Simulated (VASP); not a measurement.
Wanted: the native input for a VASP 6.6.1 run.

| Property | Result |
| --- | --- |
| Task | single point |
| Functional | LDA |
| Potentials or basis | VASP PAW LDA potentials, release 64 (Sn_d, Te) |
| Cutoff | 400 eV |
| k mesh | 4 × 4 × 1 |
| Occupations | fermi-dirac, width 0.1 eV |
| Spin | no spin polarisation |
| Dipole correction | yes |
| Electric field (eV/Å) | 0.1 eV/Å |
| Further INCAR settings | ALGO = Normal; EDIFF = 1e-06; NBANDS = 28; NELMDL = -8; EFIELD = 0.1 |

The structure of SnTe lies in POSCAR:

```
SnTe
1.0
    4.4559748030      0.0000000000      0.0000000000
    2.2279874015      3.8589873780      0.0000000000
    0.0000000000      0.0000000000     17.4574322870
Sn Te
2 2
Direct
    0.0000000000      0.0000000000      0.3436931561
    0.6666666667      0.6666666667      0.5521022813
    0.3333333333      0.3333333333      0.4478977187
    1.0000000000      0.0000000000      0.6563068439
```

These files were run (other wordings do the same):

INCAR

```
PREC = Accurate
ENCUT = 400
EDIFF = 1E-6
ISMEAR = -1
SIGMA = 0.1
LREAL = False
LASPH = True
NELM = 120
ALGO = Normal
ISIF = 2
LWAVE = False
LCHARG = False
LDIPOL = True
IDIPOL = 3
DIPOL = 0.5 0.5 0.500
GGA = CA
NBANDS = 28
EFIELD = 0.1
GGA_COMPAT = False
NELMDL = -8
```

KPOINTS

```
regular mesh
0
Gamma
  4 4 1
```

Potentials or basis: VASP PAW LDA potentials, release 64 (Sn_d, Te).

Launch:

```bash
$ cat potpaw_LDA.64/Sn_d/POTCAR potpaw_LDA.64/Te/POTCAR > POTCAR
$ mpirun -np 1 vasp_std > vasp.out
```

It gave:

* Largest force: 1.801 eV/Å
* Band gap on the k mesh: 0.82 eV (least direct gap 0.95 eV)

Caveat: spin-orbit coupling is left out, which moves the levels of the heavy elements.

Wall time 65 s on 1 thread of Intel(R) Xeon(R) Processor (Emerald Rapids), with other jobs on the host, peak memory 0.25 GiB.
